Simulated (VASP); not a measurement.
A run of VASP 6.6.1:

File INCAR:

```
PREC = Accurate ; ENCUT = 520
EDIFF = 1E-6 ; ISMEAR = -1
SIGMA = 0.05 ; LREAL = False
LASPH = True ; NELM = 120
ALGO = Normal ; ISIF = 2
LWAVE = False ; LCHARG = True
GGA = PE ; IVDW = 12
LELF = True ; LVHAR = True
NBANDS = 47 ; GGA_COMPAT = False
```

Contents of KPOINTS:

```
regular mesh
0
Gamma
  2 2 2
```

Contents of POSCAR:

```
Mg9O8
1.0
    0.0000000000      4.1988000000      4.1988000000
    4.1988000000      0.0000000000      4.1988000000
    4.1988000000      4.1988000000      0.0000000000
Mg O
9 8
Direct
   -0.0021173907      0.0042198962     -0.0009246690
   -0.0041012908      0.0047729113      0.4981726922
   -0.0042902734      0.5031728113      0.0000547776
    0.0732297323      0.4777712680      0.4725459655
    0.4911304420      0.0043435029     -0.0000994332
    0.4790293655      0.0600887158      0.4768799419
    0.4795397495      0.4822298038      0.0543789892
    0.4750527532      0.4783739402      0.4749115223
    0.6367414499      0.6177922264      0.6115349624
    0.2410310089      0.2452107745      0.2399785653
    0.2395127179      0.2444943793      0.7711415166
    0.2396527579      0.7760519672      0.2393395732
    0.2485979327      0.7545501096      0.7496094122
    0.7686508050      0.2451488521      0.2400974088
    0.7439289797      0.2361684291      0.7650364390
    0.7444710393      0.7702879394      0.2302069639
    0.7406235115      0.7581706678      0.7530542060
```

Potentials or basis: VASP PAW PBE potentials, release 64 (Mg, O).

Launch:

```sh
$ cat potpaw_PBE.64/Mg/POTCAR potpaw_PBE.64/O/POTCAR > POTCAR
$ mpirun -np 1 vasp_std > vasp.out
```

Hardware: 1 thread of Intel Xeon 8481C, on a shared host.

**Question.** Estimate the wall time of this run.

**Answer.** Wall time 89 s on 1 thread of Intel Xeon 8481C (shared host), peak memory 0.33 GiB. Counts: scf iterations 15, k points 8.
